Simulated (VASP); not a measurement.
# CaGeH4 (I4_1/amd) in VASP: single point with PBE

Aim: the single point of CaGeH4 with PBE.

Program: VASP 6.6.1. These are calculated values, not measurements. Logs are shortened: lines on timing, memory, paths and dates and some standing lists are left out, and cuts for length are marked.

## Step 1: The cell of the first run

It takes space group I4_1/amd (No. 141, tetragonal). Conventional cell: a = 5.047 Å, b = 5.047 Å, c = 10.859 Å, α = 90.00°, β = 90.00°, γ = 90.00°. Ca (site symmetry -4m2) has 8 H at 2.31 Å within 3.1 Å. Within 2.9 Å of Ge (site symmetry -4m2) lie 8 H at 2.18 Å. Within 2.9 Å of H (site symmetry 2) lie 2 Ge at 2.18 Å and 6 H at 2.28 to 2.77 Å and 2 Ca at 2.31 Å.

## Step 2: Single point, PBE

Input file INCAR:

```
ALGO = Normal ; EDIFF = 1E-6
ENCUT = 520 ; GGA = PE
ISIF = 2 ; ISMEAR = 0
LASPH = True ; LCHARG = True
LELF = True ; LREAL = False
LVHAR = True ; LWAVE = False
NBANDS = 40 ; NELM = 60
PREC = Accurate ; SIGMA = 0.1
```

Input file KPOINTS:

```
k-points
0
Gamma
  10 10 10
```

Input file POSCAR:

```
CaGeH4
1.0
   -2.5237207838      2.5237207838      5.4293388512
    2.5237207838     -2.5237207838      5.4293388512
    2.5237207838      2.5237207838     -5.4293388512
Ca Ge H
2 2 8
Direct
    0.2500000000      0.7500000000      0.5000000000
    0.5000000000      0.5000000000      0.0000000000
    0.7500000000      0.2500000000      0.5000000000
    0.0000000000      0.0000000000      0.0000000000
    0.6491922763      0.6250000000      0.5241922763
    0.3750000000      0.3508077237      0.4758077237
    0.1008077237      0.1250000000      0.4758077237
    0.8750000000      0.8991922763      0.5241922763
    0.1008077237      0.6250000000      0.9758077237
    0.3750000000      0.8991922763      0.0241922763
    0.6491922763      0.1250000000      0.0241922763
    0.8750000000      0.3508077237      0.9758077237
```

Potentials or basis: VASP PAW PBE potentials, release 64 (Ca_sv, Ge_d, H).

Launch:

```
$ cat potpaw_PBE.64/Ca_sv/POTCAR potpaw_PBE.64/Ge_d/POTCAR potpaw_PBE.64/H/POTCAR > POTCAR
$ mpirun -np 1 vasp_std > vasp.out
```

OUTCAR:

```text
EDIFF = 1E-6
   ENCUT = 520
   GGA = PE
   ISIF = 2
   ISMEAR = 0
   LASPH = True
   LREAL = False
   NELM = 60
   PREC = Accurate

 ion  position               nearest neighbor table
   1  0.250  0.750  0.500-
   2  0.500  0.500  0.000-
   3  0.750  0.250  0.500-
   4  0.000  0.000  0.000-
   5  0.649  0.625  0.524-
   6  0.375  0.351  0.476-
   7  0.101  0.125  0.476-
   8  0.875  0.899  0.524-
   9  0.101  0.625  0.976-
  10  0.375  0.899  0.024-
  11  0.649  0.125  0.024-
  12  0.875  0.351  0.976-

  LATTYP: Found a body centered tetragonal cell.
 ALAT       =     5.0474415676
 C/A-ratio  =     2.1513231123

  Lattice vectors:

 A1 = (  -2.5237207838,   2.5237207838,   5.4293388512)
 A2 = (   2.5237207838,  -2.5237207838,   5.4293388512)
 A3 = (   2.5237207838,   2.5237207838,  -5.4293388512)

Analysis of symmetry for initial positions (statically):
=====================================================================
 Subroutine PRICEL returns:
 Original cell was already a primitive cell.

 Routine SETGRP: Setting up the symmetry group for a
 body centered tetragonal supercell.

 Subroutine GETGRP returns: Found 16 space group operations
 (whereof  8 operations were pure point group operations)
 out of a pool of 16 trial point group operations.

The static configuration has the point symmetry D_2d.
 The point group associated with its full space group is D_4h.

Analysis of symmetry for dynamics (positions and initial velocities):
=====================================================================
 Subroutine PRICEL returns:
 Original cell was already a primitive cell.

 Routine SETGRP: Setting up the symmetry group for a
 body centered tetragonal supercell.

 Subroutine GETGRP returns: Found 16 space group operations
 (whereof  8 operations were pure point group operations)
 out of a pool of 16 trial point group operations.

The dynamic configuration has the point symmetry D_2d.
 The point group associated with its full space group is D_4h.

 Subroutine INISYM returns: Found 16 space group operations
 (whereof  8 operations are pure point group operations),
[... 120 lines left out ...]
   IBRION =     -1    ionic relax: 0-MD 1-quasi-New 2-CG
   NFREE  =      0    steps in history (QN), initial steepest desc. (CG)
   ISIF   =      2    stress and relaxation
   ISYM   =      2    0-nonsym 1-usesym 2-fastsym
   POTIM  = 0.5000    time-step for ionic-motion
   TEBEG  =    0.0;   TEEND  =   0.0 temperature during run
   PSTRESS=    0.0 pullay stress
   NELECT =      56.0000    total number of electrons
   NUPDOWN=      -1.0000    fix difference up-down
   EMIN   =  10.00;   EMAX   =-10.00  energy-range for DOS
   EFERMI =   0.00;   METHOD = LEGACY
   ISMEAR =     0;   SIGMA  =   0.10  broadening in eV -4-tet -1-fermi 0-gaus
   EFERMI_NEDOS =   21; number of points for ismear=-14 and -15
   IALGO  =     38    algorithm
   IMIX   =      4    mixing-type and parameters
     AMIX     =   0.40;   BMIX     =  1.00
     AMIX_MAG =   1.60;   BMIX_MAG =  1.00
  volume/ion in A,a.u.               =      11.53        77.79
  Fermi-wavevector in a.u.,A,eV,Ry     =   1.211084  2.288617 19.956003  1.466725
  Thomas-Fermi vector in A             =   2.346611
   LORBIT       =      0    0 simple, 1 ext, 2 COOP (PROOUT), +10 PAW based schemes
   GGA     = PE    functional components
   LHFCALC =     F    Hartree Fock is set to
   AEXX    =    0.0000 exact exchange contribution
   IVDW    =     0    specifies the selected vdW correction
   LEPSILON=     F    determine dielectric tensor
   LRPA    =     F    only Hartree local field effects (RPA)
 non-spin polarized calculation
 Gauss-broadening in eV      SIGMA  =   0.10
  energy-cutoff  :      520.00
  volume of cell :      138.32
 maximum number of plane-waves:      3758
   NGX = 25   NGY = 25   NGZ = 25

 number of electron      55.9999986 magnetization

 Free energy of the ion-electron system (eV)
  ---------------------------------------------------
  ext. energy  EPLUGINS =         0.00000000
  ---------------------------------------------------
  free energy    TOTEN  =       -38.96000608 eV

  energy without entropy =      -38.95414932  energy(sigma->0) =      -38.95707770

 E-fermi :   2.9745     XC(G=0):  -9.2451

 val. band max:        2.9681227390   @ k =   0.0000   0.0000   0.0000
 cond. band min:       2.9858721075   @ k =  -0.2000   0.4000   0.2000
 fundamental gap:      0.0177493685
 Fermi energy:         2.9744985313

 k-point     1 :       0.0000    0.0000    0.0000
  band No.  band energies     occupation
      1     -37.7416      2.00000
      2     -37.7201      2.00000
      3     -21.8677      2.00000
      4     -21.8652      2.00000
      5     -21.8650      2.00000
      6     -21.8650      2.00000
[... 1021 lines left out ...]
     39       7.8788      0.00000
     40       8.1836      0.00000

 [... further k-points ...]

------------------------ aborting loop because EDIFF is reached ----------------------------------------

  FORCE on cell =-STRESS in cart. coord.  units (eV):
  Direction    XX          YY          ZZ          XY          YZ          ZX
  --------------------------------------------------------------------------------------
  -------------------------------------------------------------------------------------
  Total       -0.0048349     -0.0048349      0.0075805      0.0000000     -0.0000000      0.0000000
  in kB       -0.0560022     -0.0560022      0.0878049      0.0000000     -0.0000000      0.0000000
  external PRESSURE =      -0.0080665 kB  Pullay stress =       0.0000000 kB

 VOLUME and BASIS-vectors are now :
 -----------------------------------------------------------------------------
  energy-cutoff  :      520.00
  volume of cell :      138.32
      direct lattice vectors                 reciprocal lattice vectors
    -2.523720784  2.523720784  5.429338851     0.000000000  0.198120174  0.092092244
     2.523720784 -2.523720784  5.429338851     0.198120174  0.000000000  0.092092244
     2.523720784  2.523720784 -5.429338851     0.198120174  0.198120174  0.000000000

 POSITION                                       TOTAL-FORCE (eV/Angst)
 -----------------------------------------------------------------------------------
      2.52372      0.00000      2.71467        -0.000000     -0.000000      0.000000
      0.00000      0.00000      5.42934        -0.000000     -0.000000     -0.000000
      0.00000      2.52372      2.71467        -0.000000     -0.000000     -0.000000
      0.00000      0.00000      0.00000        -0.000000     -0.000000      0.000000
      1.26186      1.38397      4.07200        -0.000000      0.005882      0.000000
      1.13975      1.26186      1.35733        -0.005882     -0.000000     -0.000000
      1.26186      1.13975     -1.35733        -0.000000     -0.005882     -0.000000
      1.38397      1.26186      6.78667         0.005882     -0.000000      0.000000
      3.78558      1.13975     -1.35733        -0.000000     -0.005882     -0.000000
      1.38397     -1.26186      6.78667         0.005882     -0.000000      0.000000
     -1.26186      1.38397      4.07200        -0.000000      0.005882      0.000000
      1.13975      3.78558      1.35733        -0.005882     -0.000000     -0.000000
 -----------------------------------------------------------------------------------
    total drift:                                0.000000     -0.000000      0.000000

  FREE ENERGIE OF THE ION-ELECTRON SYSTEM (eV)
  ---------------------------------------------------
  free  energy   TOTEN  =       -38.9600060753 eV

  energy  without entropy=      -38.9541493211  energy(sigma->0) =      -38.95707770
```

OSZICAR:

```text
N       E                     dE             d eps       ncg     rms          rms(c)
DAV:   1     0.573125695374E+03    0.57313E+03   -0.26318E+04  9848   0.249E+03
DAV:   2     0.522710517938E+02   -0.52085E+03   -0.50123E+03  8160   0.791E+02
DAV:   3    -0.326728193726E+02   -0.84944E+02   -0.83820E+02  9864   0.178E+02
DAV:   4    -0.407774563543E+02   -0.81046E+01   -0.80746E+01 14336   0.553E+01
DAV:   5    -0.410396015701E+02   -0.26215E+00   -0.26189E+00 10816   0.910E+00    0.926E+00
DAV:   6    -0.392838575457E+02    0.17557E+01   -0.18606E+00 12576   0.784E+00    0.456E+00
DAV:   7    -0.389407350609E+02    0.34312E+00   -0.18460E+00 11424   0.455E+00    0.102E+00
DAV:   8    -0.389537267132E+02   -0.12992E-01   -0.21653E-01 10216   0.315E+00    0.454E-01
DAV:   9    -0.389577836834E+02   -0.40570E-02   -0.15912E-02 10792   0.808E-01    0.161E-01
DAV:  10    -0.389598277052E+02   -0.20440E-02   -0.38788E-03 11408   0.260E-01    0.716E-02
DAV:  11    -0.389600323124E+02   -0.20461E-03   -0.43955E-04 11800   0.805E-02    0.411E-02
DAV:  12    -0.389600020792E+02    0.30233E-04   -0.11633E-04 10328   0.421E-02    0.342E-03
DAV:  13    -0.389600059172E+02   -0.38380E-05   -0.19975E-05  8256   0.173E-02    0.259E-03
DAV:  14    -0.389600060753E+02   -0.15803E-06   -0.81576E-07  8088   0.506E-03
   1 F= -.38960006E+02 E0= -.38957078E+02  d E =-.585675E-02
```

stdout:

```text
POSCAR found type information on POSCAR CaGeH
 POSCAR found :  3 types and      12 ions
 scaLAPACK will be used
 LDA part: xc-table for (Slater+PW92), standard interpolation
 POSCAR, INCAR and KPOINTS ok, starting setup
 FFT: planning ... GRIDC
 FFT: planning ... GRID_SOFT
 FFT: planning ... GRID
 WAVECAR not read
 entering main loop
```

Wall time 6.4 min (1 thread of Intel Xeon 6975P-C (Granite Rapids), shared host); peak memory 0.66 GiB.

Results:

```
Free energy            : -38.9600 eV
Pressure               : 0.0 GPa
Largest force          : 0.006 eV/Å
Band gap on the k mesh : zero (bands 28 and 29 overlap by 0.46 eV)
```

Forces on the atoms (eV/Å):
```
Ca   0.000  0.000  0.000
Ca   0.000  0.000  0.000
Ge   0.000  0.000  0.000
Ge   0.000  0.000  0.000
H    0.000  0.006  0.000
H   -0.006  0.000  0.000
H    0.000 -0.006  0.000
H    0.006  0.000  0.000
H    0.000 -0.006  0.000
H    0.006  0.000  0.000
H    0.000  0.006  0.000
H   -0.006  0.000  0.000
```
